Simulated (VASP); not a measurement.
Set up this calculation in VASP 6.6.1, as the native input.

| Quantity | Value |
| --- | --- |
| Task | single point |
| Functional | PBE |
| Potentials or basis | VASP PAW PBE potentials, release 64 (Mg, O, Sr_sv) |
| Cutoff | 520 eV |
| k mesh | 8 × 8 × 8 |
| Occupations | gaussian, width 0.01 eV |
| Spin | no spin polarisation |
| Dipole correction | no |
| Further INCAR settings | ALGO = Normal; EDIFF = 1e-06; NBANDS = 25 |

The structure of SrMg2O3 lies in POSCAR:

```
SrMg2O3
1.0
   -1.6976916884      1.6976916884      6.9017326556
    1.6976916884     -1.6976916884      6.9017326556
    1.6976916884      1.6976916884     -6.9017326556
Mg O Sr
2 3 1
Direct
    0.8250995662      0.8250995662      0.0000000000
    0.1749004338      0.1749004338      0.0000000000
    0.6785132757      0.6785132757      0.0000000000
    0.0000000000      0.0000000000      0.0000000000
    0.3214867243      0.3214867243      0.0000000000
    0.5000000000      0.5000000000      0.0000000000
```

These files were run (other wordings do the same):

INCAR

```
SYSTEM = SrMg2O3
ALGO = Normal
EDIFF = 1E-6
ENCUT = 520
GGA = PE
ISIF = 2
ISMEAR = 0
LASPH = .TRUE.
LCHARG = .FALSE.
LREAL = .FALSE.
LWAVE = .FALSE.
NBANDS = 25
NELM = 60
PREC = Accurate
SIGMA = 0.01
```

KPOINTS

```
k-points
0
G
  8 8 8
  0 0 0
```

Potentials or basis: VASP PAW PBE potentials, release 64 (Mg, O, Sr_sv).

The run is started by

```sh
$ cat potpaw_PBE.64/Mg/POTCAR potpaw_PBE.64/O/POTCAR potpaw_PBE.64/Sr_sv/POTCAR > POTCAR
$ mpirun -np 1 vasp_std > vasp.out
```

It gave:

| Property | Result |
| --- | --- |
| Pressure | -3.0 GPa |
| Largest force | 0.136 eV/Å |
| Band gap on the k mesh | 2.22 eV (least direct gap 2.28 eV) |

Wall time 4.9 min on 1 thread of Intel(R) Xeon(R) Platinum 8488C (Sapphire Rapids), with other jobs on the host, peak memory 0.46 GiB.
